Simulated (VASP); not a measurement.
# Nd2H3 (P1) in VASP: relaxation of cell and atoms with PBE

Aim: the relaxation of cell and atoms of Nd2H3 with PBE.

Everything below comes from runs of VASP 6.6.1. Logs are shortened: lines on timing, memory, paths and dates and some standing lists are left out, and cuts for length are marked.

**1. The cell of the first run**

The typed cell holds 10 atoms: a = 4.011 Å, b = 4.902 Å, c = 8.600 Å, α = 89.38°, β = 89.56°, γ = 90.49°.

**2. Relaxation of cell and atoms, PBE**

File INCAR:

```
SYSTEM = Nd2H3
PREC = Accurate
ENCUT = 500
EDIFF = 1E-7
ISMEAR = 0
SIGMA = 0.2
LREAL = .FALSE.
LASPH = .TRUE.
NELM = 200
ALGO = Normal
ISIF = 3
LWAVE = .FALSE.
LCHARG = .FALSE.
GGA = PE
IBRION = 2
NSW = 80
EDIFFG = -0.025
GGA_COMPAT = .FALSE.
NELMIN = 4
LMAXMIX = 6
```

File KPOINTS:

```
regular mesh
0
G
  6 4 4
  0 0 0
```

File POSCAR:

```
Nd2H3
1.0
   -0.0217430042      0.0070659969     -4.0110074783
    2.4276809820     -4.2584407381      0.0211783917
   -7.4242085159     -4.3399427177     -0.0330251672
Nd H
4 6
Direct
    0.4678554969      0.4916532051      0.8330060959
    0.4986757532      0.0048711018      0.3116629732
   -0.0140255045      0.0254803758      0.6727662919
   -0.0234939100      0.4851864540      0.1820318313
    0.5547044306      0.2346522971      0.5804475883
    0.5431454924      0.7307618060      0.0863300352
    0.5039279622      0.7780717740      0.5911136449
    0.5045221333      0.2714767141      0.1135519891
    0.4778208146     -0.0210310462      0.8144722833
    0.4868673313      0.4988773182      0.3146172669
```

Potentials or basis: VASP PAW PBE potentials, release 64 (Nd_3, H), 4f in core.

On the command line:

```bash
cat potpaw_PBE.64/Nd_3/POTCAR potpaw_PBE.64/H/POTCAR > POTCAR
mpirun -np 1 vasp_std > vasp.out
```

OUTCAR:

```text
SYSTEM = Nd2H3
   PREC = Accurate
   ENCUT = 500
   EDIFF = 1E-7
   ISMEAR = 0
   LREAL = .FALSE.
   LASPH = .TRUE.
   NELM = 200
   ISIF = 3
   GGA = PE
   IBRION = 2
   NSW = 80
   EDIFFG = -0.025
   NELMIN = 4

 ion  position               nearest neighbor table
   1  0.468  0.492  0.833-   3 3.30   3 3.40   3 3.54   4 3.58   3 3.58   4 3.64
   2  0.499  0.005  0.312-   8 2.14   4 3.21   4 3.35   4 3.39   4 3.48   3 3.68   3 3.71
   3  0.986  0.025  0.673-   5 2.17   9 2.34   1 3.30   1 3.40   1 3.54   1 3.58   2 3.68   2 3.71

   4  0.977  0.485  0.182-   8 2.24  10 2.27   6 2.28   2 3.21   2 3.35   2 3.39   2 3.48   1 3.58
                             1 3.64
   5  0.555  0.235  0.580-   3 2.17
   6  0.543  0.731  0.086-   4 2.28
   7  0.504  0.778  0.591-
   8  0.505  0.271  0.114-   2 2.14   4 2.24
   9  0.478  0.979  0.814-   3 2.34
  10  0.487  0.499  0.315-   4 2.27

  LATTYP: Found a triclinic cell.
 ALAT       =     6.3072546233
 B/A-ratio  =     0.6359458867
 C/A-ratio  =     1.5767127121
 COS(alpha) =     0.0023916570
 COS(beta)  =     0.3918899773
 COS(gamma) =     0.6293123104

  Lattice vectors:

 A1 = (  -2.4059379778,   4.2513747412,   3.9898290866)
 A2 = (   0.0217430042,  -0.0070659969,   4.0110074783)
 A3 = (   4.9965275339,   8.5983834558,   0.0118467755)

Analysis of symmetry for initial positions (statically):
=====================================================================
 Subroutine PRICEL returns:
 Original cell was already a primitive cell.

 Routine SETGRP: Setting up the symmetry group for a
 triclinic supercell.

 Subroutine GETGRP returns: Found  1 space group operations
 (whereof  1 operations were pure point group operations)
 out of a pool of  2 trial point group operations.

The static configuration has the point symmetry C_1 .

Analysis of symmetry for dynamics (positions and initial velocities):
=====================================================================
 Subroutine PRICEL returns:
 Original cell was already a primitive cell.

 Routine SETGRP: Setting up the symmetry group for a
 triclinic supercell.

 Subroutine GETGRP returns: Found  1 space group operations
 (whereof  1 operations were pure point group operations)
[... 135 lines left out ...]
   IALGO  =     38    algorithm
   IMIX   =      4    mixing-type and parameters
     AMIX     =   0.40;   BMIX     =  1.00
     AMIX_MAG =   1.60;   BMIX_MAG =  1.00
  volume/ion in A,a.u.               =      16.91       114.09
  Fermi-wavevector in a.u.,A,eV,Ry     =   1.090722  2.061165 16.186496  1.189674
  Thomas-Fermi vector in A             =   2.226952
   LORBIT       =      0    0 simple, 1 ext, 2 COOP (PROOUT), +10 PAW based schemes
   GGA     = PE    functional components
   LHFCALC =     F    Hartree Fock is set to
   AEXX    =    0.0000 exact exchange contribution
   IVDW    =     0    specifies the selected vdW correction
   LEPSILON=     F    determine dielectric tensor
   LRPA    =     F    only Hartree local field effects (RPA)
 conjugate gradient relaxation of ions
 non-spin polarized calculation
 Gauss-broadening in eV      SIGMA  =   0.20
  energy-cutoff  :      500.00
  volume of cell :      169.06
 maximum number of plane-waves:      4312
 NGX is ok and might be reduce to    30

--------------------------------------- Ionic step        1  -------------------------------------------

 number of electron      50.0000001 magnetization

 Free energy of the ion-electron system (eV)
  ---------------------------------------------------
  ext. energy  EPLUGINS =         0.00000000
  ---------------------------------------------------
  free energy    TOTEN  =       -40.94270470 eV

  energy without entropy =      -40.82728221  energy(sigma->0) =      -40.88499346

------------------------ aborting loop because EDIFF is reached ----------------------------------------

  FORCE on cell =-STRESS in cart. coord.  units (eV):
  Direction    XX          YY          ZZ          XY          YZ          ZX
  --------------------------------------------------------------------------------------
  -------------------------------------------------------------------------------------
  Total        0.3259968      1.6881113      1.6679500     -1.8466785      0.1445823      0.6833170
  in kB        3.0893800     15.9977554     15.8066922    -17.5004520      1.3701659      6.4756023
  external PRESSURE =      11.6312758 kB  Pullay stress =       0.0000000 kB
[... 113 lines left out ...]
  FREE ENERGIE OF THE ION-ELECTRON SYSTEM (eV)
  ---------------------------------------------------
  free  energy   TOTEN  =       -41.3685427971 eV

  energy  without entropy=      -41.2458064432  energy(sigma->0) =      -41.30717462

[... ionic steps 4 to 11 ...]

--------------------------------------- Ionic step       12  -------------------------------------------

 number of electron      49.9999999 magnetization

------------------------ aborting loop because EDIFF is reached ----------------------------------------
[... 83 lines left out ...]
--------------------------------------- Ionic step       14  -------------------------------------------

 number of electron      49.9999998 magnetization

 Free energy of the ion-electron system (eV)
  ---------------------------------------------------
  ext. energy  EPLUGINS =         0.00000000
  ---------------------------------------------------
  free energy    TOTEN  =       -41.52434346 eV

  energy without entropy =      -41.40474894  energy(sigma->0) =      -41.46454620

 E-fermi :   2.7894     XC(G=0):  -9.3687

 val. band max:        2.7822254458   @ k =  -0.1667   0.2500   0.5000
 cond. band min:       2.7904337015   @ k =   0.3333  -0.2500   0.2500
 fundamental gap:      0.0082082557
 Fermi energy:         2.7894046952

 k-point     1 :       0.0000    0.0000    0.0000
  band No.  band energies     occupation
      1     -35.5005      2.00000
      2     -35.4331      2.00000
      3     -35.3251      2.00000
      4     -35.2588      2.00000
      5     -17.0229      2.00000
      6     -16.9104      2.00000
[... 805 lines left out ...]
     30       4.6390      0.00000
     31       5.4244      0.00000

 [... further k-points ...]

------------------------ aborting loop because EDIFF is reached ----------------------------------------

  FORCE on cell =-STRESS in cart. coord.  units (eV):
  Direction    XX          YY          ZZ          XY          YZ          ZX
  --------------------------------------------------------------------------------------
  -------------------------------------------------------------------------------------
  Total        0.0140468     -0.0552313     -0.0304809      0.0109698      0.0031968      0.0000992
  in kB        0.1331495     -0.5235376     -0.2889285      0.1039824      0.0303025      0.0009401
  external PRESSURE =      -0.2264389 kB  Pullay stress =       0.0000000 kB
[... 25 lines left out ...]
  FREE ENERGIE OF THE ION-ELECTRON SYSTEM (eV)
  ---------------------------------------------------
  free  energy   TOTEN  =       -41.5243434561 eV

  energy  without entropy=      -41.4047489369  energy(sigma->0) =      -41.46454620

 reached required accuracy - stopping structural energy minimisation
```

CONTCAR:

```text
Nd2H3
   1.00000000000000
     0.0003683498222404    0.0003396573772492   -3.9914436997298846
     2.4571646295575036   -4.2896611045497544   -0.0000035462928433
    -7.4045959771444352   -4.3071456997109117    0.0005257696160450
  Nd              H
     4     6
Direct
     0.4994434936678827    0.4995486588668150    0.8335497530975000
     0.5002027998572390    0.9974344413639082    0.3331312708625674
     0.9994130946773897    0.0023416755771125    0.6664208419433960
     0.0002577753912166    0.4995704231883163    0.1668830008654794
     0.4996159495928101    0.2326445116838918    0.5884129519706055
     0.5000907279538618    0.7310768783089825    0.0891231908374086
     0.4996765498548992    0.7706122318082730    0.5901433260113575
     0.5004828485845272    0.2684075892072586    0.0898801083746399
     0.5002973847288626    0.0009160100575818    0.8209330923786192
     0.5005193756913112    0.4974475798378510    0.3215224636584197

  0.00000000E+00  0.00000000E+00  0.00000000E+00
  0.00000000E+00  0.00000000E+00  0.00000000E+00
  0.00000000E+00  0.00000000E+00  0.00000000E+00
  0.00000000E+00  0.00000000E+00  0.00000000E+00
  0.00000000E+00  0.00000000E+00  0.00000000E+00
  0.00000000E+00  0.00000000E+00  0.00000000E+00
  0.00000000E+00  0.00000000E+00  0.00000000E+00
  0.00000000E+00  0.00000000E+00  0.00000000E+00
  0.00000000E+00  0.00000000E+00  0.00000000E+00
  0.00000000E+00  0.00000000E+00  0.00000000E+00
```

Run time: 21 min. Hardware: 1 thread of Intel Xeon 6975P-C (Granite Rapids), shared host; peak memory 0.42 GiB.

What came out:

```
Free energy                           : -41.5243 eV
Relaxed volume                        : 16.90 Å³/atom
Relaxed cell                          : a = 3.991 Å, b = 4.944 Å, c = 8.566 Å, α = 89.62°, β = 90.01°, γ = 90.00°
Space group after relaxing (to 0.1 Å) : P-6m2 (No. 187)
Energy gained by relaxing             : 58.2 meV/atom
Ionic steps                           : 14
Pressure after relaxing               : 0.0 GPa
Largest force after relaxing          : 0.023 eV/Å
Band gap on the k mesh                : zero (bands 25 and 26 overlap by 1.61 eV)
```

Forces in eV/Å, atoms in the order of the input:
```
Nd   0.000 -0.009 -0.009
Nd  -0.016 -0.015  0.004
Nd   0.007  0.005 -0.009
Nd   0.006  0.014  0.002
H   -0.005 -0.007  0.000
H   -0.005 -0.001 -0.001
H   -0.004  0.010  0.001
H    0.003  0.002  0.003
H    0.000  0.003  0.007
H    0.015 -0.001  0.002
```

The path:
```tsv
step	energy change (eV)	largest force (eV/Å)	pressure (GPa)	volume (Å³)
1	0.0000	1.5881	1.16	169.06
2	-0.3183	0.7507	-0.35	172.07
3	-0.4258	0.3785	-1.55	175.28
4	-0.4927	0.2825	-0.36	170.74
5	-0.5077	0.2540	0.63	167.42
6	-0.5405	0.1939	0.44	167.77
7	-0.5634	0.1890	0.14	168.39
8	-0.5724	0.0992	-0.10	169.19
9	-0.5736	0.0977	-0.23	169.61
10	-0.5780	0.0713	0.06	168.72
11	-0.5787	0.0566	0.23	168.17
12	-0.5811	0.0446	0.00	168.96
13	-0.5811	0.0465	-0.02	169.01
14	-0.5816	0.0225	-0.02	169.02
```

Final structure:
```cif
data_structure
_symmetry_space_group_name_H-M 'P 1'
_symmetry_Int_Tables_number 1
_cell_length_a 3.9914
_cell_length_b 4.9436
_cell_length_c 8.5662
_cell_angle_alpha 89.619
_cell_angle_beta 90.011
_cell_angle_gamma 90.002
_cell_volume 169.02
loop_
_atom_site_label
_atom_site_type_symbol
_atom_site_fract_x
_atom_site_fract_y
_atom_site_fract_z
_atom_site_occupancy
Nd1 Nd 0.49944 0.49955 0.83355 1
Nd2 Nd 0.50020 0.99743 0.33313 1
Nd3 Nd 0.99941 0.00234 0.66642 1
Nd4 Nd 0.00026 0.49957 0.16688 1
H1 H 0.49962 0.23264 0.58841 1
H2 H 0.50009 0.73108 0.08912 1
H3 H 0.49968 0.77061 0.59014 1
H4 H 0.50048 0.26841 0.08988 1
H5 H 0.50030 0.00092 0.82093 1
H6 H 0.50052 0.49745 0.32152 1
```

Caveat: spin-orbit coupling is left out, which moves the levels of the heavy elements; the 4f electrons are frozen in the core, so they carry no moment and show no levels. Spin polarisation is off, so any magnetic state and its effect on volume and gap are missing.
